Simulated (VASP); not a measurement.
Wanted: the native input for a VASP 6.6.1 run.

| Quantity | Value |
| --- | --- |
| Task | single point |
| Functional | PBEsol |
| Dispersion | D3(BJ) |
| Potentials or basis | VASP PAW PBE potentials, release 64 (Se, W_sv) |
| Cutoff | 400 eV |
| k mesh | 12 × 12 × 1 |
| Occupations | gaussian, width 0.04 eV |
| Spin | no spin polarisation |
| Dipole correction | yes |
| Further INCAR settings | ALGO = Normal; EDIFF = 1e-06; NBANDS = 20; NELMDL = -8 |

The structure of WSe2 lies in POSCAR:

```
WSe2
1.0
    3.2803609098      0.0000000000      0.0000000000
   -1.6401804549      2.8408758815      0.0000000000
    0.0000000000      0.0000000000     24.4200000000
Se W
2 1
Direct
    0.6666666667      0.3333333333      0.3184530270
    0.6666666667      0.3333333333      0.4546836868
    0.3333333333      0.6666666667      0.3866054812
```

The input as run:

INCAR

```
PREC = Accurate ; ENCUT = 400
EDIFF = 1E-6 ; ISMEAR = 0
SIGMA = 0.04 ; LREAL = F
LASPH = T ; NELM = 120
ALGO = Normal ; ISIF = 2
LWAVE = F ; LCHARG = F
LDIPOL = T ; IDIPOL = 3
DIPOL = 0.5 0.5 0.387 ; GGA = PS
IVDW = 12 ; NBANDS = 20
GGA_COMPAT = F ; NELMDL = -8
```

KPOINTS

```
regular mesh
0
Gamma
  12 12 1
```

Potentials or basis: VASP PAW PBE potentials, release 64 (Se, W_sv).

The run is started by

```bash
$ cat potpaw_PBE.64/Se/POTCAR potpaw_PBE.64/W_sv/POTCAR > POTCAR
$ mpirun -np 1 vasp_std > vasp.out
```

Results of the run:

| Property | Result |
| --- | --- |
| Largest force | 0.113 eV/Å |
| Band gap on the k mesh | 1.64 eV |
| Dispersion energy per atom | -0.286 eV |

Caveat: the PAW data sets were made with another functional, which shifts forces and pressure a little; spin-orbit coupling is left out, which moves the levels of the heavy elements.

It took 86 s on 1 thread of Intel Xeon 8481C, on a shared host, peak memory 0.3 GiB.
